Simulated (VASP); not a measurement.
Here is a VASP 6.6.1 calculation.

Contents of INCAR:

```
SYSTEM = AlP
PREC = Accurate ; ENCUT = 550
EDIFF = 1E-8 ; ISMEAR = 0
SIGMA = 0.01 ; LREAL = .FALSE.
LASPH = .TRUE. ; NELM = 120
ALGO = Normal ; ISIF = 2
LWAVE = .FALSE. ; LCHARG = .FALSE.
METAGGA = R2SCAN ; LMIXTAU = .TRUE.
IBRION = 6 ; NFREE = 2
POTIM = 0.015 ; NSW = 1
GGA_COMPAT = .FALSE.
```

File KPOINTS:

```
Automatic mesh
0
G
  8 8 8
  0 0 0
```

POSCAR

```
AlP
1.0
    2.6567684954      2.6567684954      0.0000000000
   -2.6567684954      2.6567684954      0.0000000000
    0.0000000000      2.6567684954      2.6567684954
Al P
1 1
Direct
    0.0000000000      0.0000000000      0.0000000000
    0.7500000000      0.2500000000      0.5000000000
```

Potentials or basis: VASP PAW PBE potentials, release 64 (Al, P).

Launch:

```sh
$ cat potpaw_PBE.64/Al/POTCAR potpaw_PBE.64/P/POTCAR > POTCAR
$ mpirun -np 1 vasp_std > vasp.out
```

**Question.** Predict the highest phonon frequency at Γ, LO-TO splitting left out.

**Answer.** 489 cm⁻¹.

Phonon frequencies in cm⁻¹ (negative: imaginary):
| q point | frequencies |
| --- | --- |
| (0.000, 0.000, 0.000) | -1 -1 -1 489 489 489 |

Caveat: the cell stands under pressure or tension, which shifts response properties.

Run time: the r2SCAN phonon run behind this took 7.9 min of wall time on one MPI rank of Intel Xeon 6975P-C (Granite Rapids). The host was shared with other jobs.
